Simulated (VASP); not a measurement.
Input of a VASP 6.6.1 run:

Contents of INCAR:

```
PREC = Accurate ; ENCUT = 400
EDIFF = 1E-6 ; ISMEAR = 0
SIGMA = 0.02 ; LREAL = False
LASPH = True ; NELM = 120
ALGO = Normal ; ISIF = 2
LWAVE = False ; LCHARG = False
LDIPOL = True ; IDIPOL = 3
DIPOL = 0.5 0.5 0.500 ; GGA = PE
IVDW = 12 ; NBANDS = 20
GGA_COMPAT = False ; NELMDL = -8
```

KPOINTS

```
regular mesh
0
Gamma
  9 9 1
```

File POSCAR:

```
MoSe2
1.0
    3.3700000000      0.0000000000      0.0000000000
   -1.6850000000      2.9185056108      0.0000000000
    0.0000000000      0.0000000000     32.6832869434
Se Mo
2 1
Direct
    0.3333333333      0.6666666667      0.4505137511
    0.3333333333      0.6666666667      0.5494634071
    0.0000000000      0.0000000000      0.4999876807
```

Potentials or basis: VASP PAW PBE potentials, release 64 (Se, Mo_sv).

Launch:

```sh
$ cat potpaw_PBE.64/Se/POTCAR potpaw_PBE.64/Mo_sv/POTCAR > POTCAR
$ mpirun -np 1 vasp_std > vasp.out
```

What does it give for the band gap on the k mesh?

1.20 eV (least direct gap 1.26 eV).

Predict the largest force.

0.511 eV/Å.

Estimate the dispersion energy per atom.

-0.333 eV.

Forces on the atoms (eV/Å):
```
Se   0.000  0.000 -0.511
Se   0.000  0.000  0.511
Mo   0.000  0.000  0.000
```

The PBE+D3(BJ) single point behind this (3 atoms in its input) took 74 s of wall time on one MPI rank of Intel Xeon Platinum 8559C (Emerald Rapids). The host was shared, so the time is rough.
